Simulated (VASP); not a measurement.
The system is Zr.

```
Zr
1.0
     3.09216    0.00000    0.00000
     0.00000    3.09216    0.00000
     0.00000    0.00000    3.09216
Zr
1
Cartesian
  0.0000 0.0000 0.0000
```

This isn't the form of Zr at room conditions, which is hcp.

| Item | Value |
| --- | --- |
| Program | VASP 6.6.1 |
| Task | relaxation of cell and atoms |
| Functional | PBE |
| Potentials or basis | VASP PAW PBE potentials, release 64 (Zr_sv) |
| Cutoff | 500 eV |
| k mesh | 13 × 13 × 13 |
| Occupations | fermi-dirac, width 0.05 eV |
| Spin | no spin polarisation |

At the start: pressure -8.8 GPa; volume 29.57 Å³/atom.

Q: How do energy, volume and symmetry change on relaxing?

A: Over 17 steps the energy falls by 147.7 meV/atom and the volume is 24.91 Å³/atom (-15.7 %); space group Pm-3m (No. 221, to 0.1 Å) before and after.

The path:
| step | energy change (eV) | largest force (eV/Å) | pressure (GPa) | volume (Å³) |
| --- | --- | --- | --- | --- |
| 1 | 0.0000 | 0.0000 | -8.84 | 29.57 |
| 2 | -0.1165 | 0.0000 | 5.84 | 23.12 |
| 3 | -0.1477 | 0.0000 | 0.07 | 24.89 |
| 4 | -0.1477 | 0.0000 | -0.18 | 24.98 |
| 5 | -0.1477 | 0.0000 | -0.18 | 24.97 |
| 6 | -0.1477 | 0.0000 | -0.16 | 24.97 |
| 7 | -0.1477 | 0.0000 | -0.16 | 24.97 |
| 8 | -0.1477 | 0.0000 | -0.16 | 24.97 |
| 9 | -0.1477 | 0.0000 | -0.16 | 24.97 |
| 10 | -0.1477 | 0.0000 | -0.16 | 24.97 |
| 11 | -0.1477 | 0.0000 | -0.16 | 24.97 |
| 12 | -0.1477 | 0.0000 | -0.15 | 24.96 |
| 13 | -0.1477 | 0.0000 | -0.14 | 24.96 |
| 14 | -0.1477 | 0.0000 | -0.11 | 24.95 |
| 15 | -0.1477 | 0.0000 | -0.05 | 24.93 |
| 16 | -0.1477 | 0.0000 | 0.07 | 24.89 |
| 17 | -0.1477 | 0.0000 | 0.00 | 24.91 |

Final structure:
```
Zr
1.0
     2.92059    0.00000    0.00000
     0.00000    2.92059    0.00000
     0.00000    0.00000    2.92059
Zr
1
Direct
  0.00000 0.00000 0.00000
```

Caveat: the volume moved by over 15 % at a fixed basis, so the end points are rough.

Time and hardware: the PBE cell relaxation behind this took 2.1 min of wall time on one MPI rank of Intel Xeon (Emerald Rapids). The command was `mpirun -np 1 vasp_std > vasp.out`. The host was shared, so the time is rough.
